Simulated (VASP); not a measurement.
## GaN: elastic constants with LDA

GaN:

```xyz
4
Lattice="3.1467 0.0000 0.0000 -1.5734 2.7252 0.0000 0.0000 0.0000 5.1302" Properties=species:S:1:pos:R:3 pbc="T T T"
Ga    0.0000    1.8168   -0.0036
Ga    1.5734    0.9084    2.5615
N     0.0000    1.8168    1.9274
N     1.5734    0.9084    4.4925
```

- Program: VASP 6.6.1
- Task: elastic constants
- Functional: LDA
- Potentials or basis: VASP PAW LDA potentials, release 64 (Ga_d, N)
- Cutoff: 600 eV
- k mesh: 8 × 8 × 4
- Occupations: gaussian, width 0.01 eV
- Spin: no spin polarisation
- Dipole correction: no
- Ions in elastic constants: relaxed
- Further INCAR settings: ALGO = Normal; EDIFF = 1e-08; IBRION = 6; POTIM = 0.015; NSW = 1; ISIF = 3

```json
{
 "Voigt bulk modulus": "210 GPa",
 "Highest phonon frequency at Γ, LO-TO splitting left out": "706 cm⁻¹"
}
```

Phonon frequencies in cm⁻¹ (negative: imaginary):
| q point | frequencies |
| --- | --- |
| (0.000, 0.000, 0.000) | 0 0 0 139 139 340 547 569 569 579 579 706 |

Elastic tensor in Voigt notation (GPa, in the Cartesian axes of the cell as first typed):
```
374 147 108   0   0   0
147 374 108   0   0   0
108 108 419   0   0   0
  0   0   0  95   0   0
  0   0   0   0  95   0
  0   0   0   0   0 114
```

Clamped-ion elastic tensor (GPa):
```
449 114  69   0   0   0
114 449  69   0   0   0
 69  69 492   0   0   0
  0   0   0 116   0   0
  0   0   0   0 116   0
  0   0   0   0   0 167
```

It took 19 min on 1 thread of Oxide Virtual Turin-like Processor, with other jobs on the host, peak memory 0.31 GiB.

On the elastic constants: the cell is under a pressure of 2.0 GPa, the mean of the first three numbers on OUTCAR's first "in kB" line. VASP's IBRION = 6 tables leave the pressure out of the nine constants of the upper-left block (C11, C12, …, C33). This is a convention, and it matters only for a stressed cell: the moduli and the test of stability need the slopes of stress against strain, which include it. So 2.0 GPa was added to those nine, and the others, such as C44, are unchanged. That makes C11 374 GPa in place of 372, and the Voigt bulk modulus 210 GPa in place of 208.

Caveat: the cell is under stress, which shifts elastic constants.
